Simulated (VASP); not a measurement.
**SnO: single point with PBE+D3(BJ)**

The system is SnO, a slab with vacuum.

```
Sn O
1.0
     3.74424    0.00001    0.00000
    -0.00001    3.74424    0.00000
     0.00000    0.00000   30.63443
Sn O
2 2
Cartesian
  3.7437 3.7437 14.1115
  1.8716 1.8716 16.5229
  3.7437 1.8716 15.3172
  1.8716 3.7437 15.3172
```

This cell differs from its parent crystal: biaxial strain -0.020, then relaxed in part.

- Program: VASP 6.6.1
- Task: single point
- Functional: PBE
- Dispersion: D3(BJ)
- Potentials or basis: VASP PAW PBE potentials, release 64 (Sn_d, O_h)
- Cutoff: 1000 eV
- k mesh: 6 × 6 × 1
- Occupations: gaussian, width 0.02 eV
- Spin: no spin polarisation
- Dipole correction: yes
- Further INCAR settings: ALGO = Normal; EDIFF = 1e-06; NBANDS = 28; NELMDL = -8

```
Largest force              : 0.090 eV/Å
Band gap on the k mesh     : 3.15 eV (least direct gap 3.29 eV)
Dispersion energy per atom : -0.143 eV
```

Forces in eV/Å, atoms in the order of the input:
```
Sn   0.000  0.000 -0.090
Sn   0.000  0.000  0.090
O    0.000  0.000  0.000
O    0.000  0.000  0.000
```

Levels at points of the mesh, in eV from the valence-band top:
| k point | band 17 | band 18 | band 19 | band 20 | band 21 | band 22 | band 23 | band 24 |
| --- | --- | --- | --- | --- | --- | --- | --- | --- |
| (0.00, 0.00, 0.00) | -2.07 | -1.50 | -1.50 | -0.09 | 3.38 | 3.54 | 5.34 | 5.43 |
| (0.50, 0.00, 0.00) | -3.22 | -3.22 | -0.50 | -0.50 | 3.19 | 3.19 | 6.14 | 6.14 |
| (0.50, 0.50, 0.00) | -0.85 | -0.85 | -0.56 | -0.56 | 3.17 | 3.17 | 5.29 | 5.29 |

It took 10 min on 1 thread of Intel(R) Xeon(R) Platinum 8124M CPU @ 3.00GHz (Skylake/Cascade Lake), with other jobs on the host, peak memory 1.1 GiB.

Caveat: the cell differs from its parent crystal (biaxial strain -0.020, then relaxed in part); spin-orbit coupling is left out, which moves the levels of the heavy elements.
